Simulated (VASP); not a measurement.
Write the native input for VASP 6.6.1 that does the following.

```
Task                   : single point
Functional             : LDA
Potentials or basis    : VASP PAW LDA potentials, release 64 (Si, C)
Cutoff                 : 520 eV
k mesh                 : 12 × 12 × 1
Occupations            : gaussian, width 0.04 eV
Spin                   : no spin polarisation
Dipole correction      : yes
Further INCAR settings : ALGO = Normal; EDIFF = 1e-06; NBANDS = 11; NELMDL = -8
```

The structure of SiC lies in POSCAR:

```
SiC
1.0
    3.0216693945      0.0000000000      0.0000000000
   -1.5108346972      2.6168424575      0.0000000000
    0.0000000000      0.0000000000     22.4000000000
Si C
1 1
Direct
    0.3333333333      0.6666666667      0.3348698040
    0.6666666667      0.3333333333      0.3342634357
```

One way to write it, as run:

INCAR

```
SYSTEM = SiC
  PREC = Accurate
  ENCUT = 520
  EDIFF = 1E-6
  ISMEAR = 0
  SIGMA = 0.04
  LREAL = .False.
  LASPH = .True.
  NELM = 120
  ALGO = Normal
  ISIF = 2
  LWAVE = .False.
  LCHARG = .False.
  LDIPOL = .True.
  IDIPOL = 3
  DIPOL = 0.5 0.5 0.335
  GGA = CA
  NBANDS = 11
  GGA_COMPAT = .False.
  NELMDL = -8
```

KPOINTS

```
Automatic mesh
0
Gamma
  12 12 1
  0 0 0
```

Potentials or basis: VASP PAW LDA potentials, release 64 (Si, C).

Run with:

```bash
$ cat potpaw_LDA.64/Si/POTCAR potpaw_LDA.64/C/POTCAR > POTCAR
$ mpirun -np 1 vasp_std > vasp.out
```

It gave:

| Item | Value |
| --- | --- |
| Largest force | 0.079 eV/Å |
| Band gap on the k mesh | 2.60 eV (least direct gap 2.73 eV) |

It took 2.1 min on 1 thread of Intel Xeon 8259CL, on a shared host, peak memory 0.24 GiB.
